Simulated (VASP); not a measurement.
A run of VASP 6.6.1 is set up as follows.

Contents of POSCAR:

```
SiC
1.0
    0.0000000000      2.1780523476      2.1780523476
    2.1780523476      0.0000000000      2.1780523476
    2.1780523476      2.1780523476      0.0000000000
Si C
1 1
Direct
    0.0000000000      0.0000000000      0.0000000000
    0.2500000000      0.2500000000      0.2500000000
```

The input INCAR.step1:

```
ALGO = Normal
EDIFF = 1E-5
ENCUT = 660
GGA = PE
GGA_COMPAT = F
ISMEAR = 0
LASPH = T
LCHARG = F
LREAL = F
LWAVE = T
NBANDS = 11
NELM = 120
PREC = Accurate
SIGMA = 0.01
```

Contents of INCAR.step2:

```
ALGO = Normal
EDIFF = 1E-6
ENCUT = 660
GGA_COMPAT = F
ISIF = 2
ISMEAR = 0
ISTART = 1
LASPH = T
LCHARG = F
LMIXTAU = T
LREAL = F
LWAVE = F
METAGGA = R2SCAN
NBANDS = 11
NELM = 120
PREC = Accurate
SIGMA = 0.01
```

KPOINTS

```
k-points
0
Gamma
  4 4 4
```

Potentials or basis: VASP PAW PBE potentials, release 64 (Si, C).

Run with:

```console
$ cat potpaw_PBE.64/Si/POTCAR potpaw_PBE.64/C/POTCAR > POTCAR
$ cp INCAR.step1 INCAR
$ mpirun -np 1 vasp_std > vasp.out
$ cp INCAR.step2 INCAR
$ mpirun -np 1 vasp_std > vasp.out
```

What does it give for the pressure?

0.0 GPa.

Estimate the band gap on the k mesh.

1.69 eV, indirect (least direct gap 5.04 eV).

Caveat: the k points lie up to 0.62 Å⁻¹ apart; the PAW data sets were made with another functional, which shifts forces and pressure a little. A k mesh can miss the band edges.

The r2SCAN single point behind this (2 atoms in its input) took 17 s of wall time on one MPI rank of Intel Xeon Platinum 8259CL (Skylake/Cascade Lake). The host was shared with other jobs.
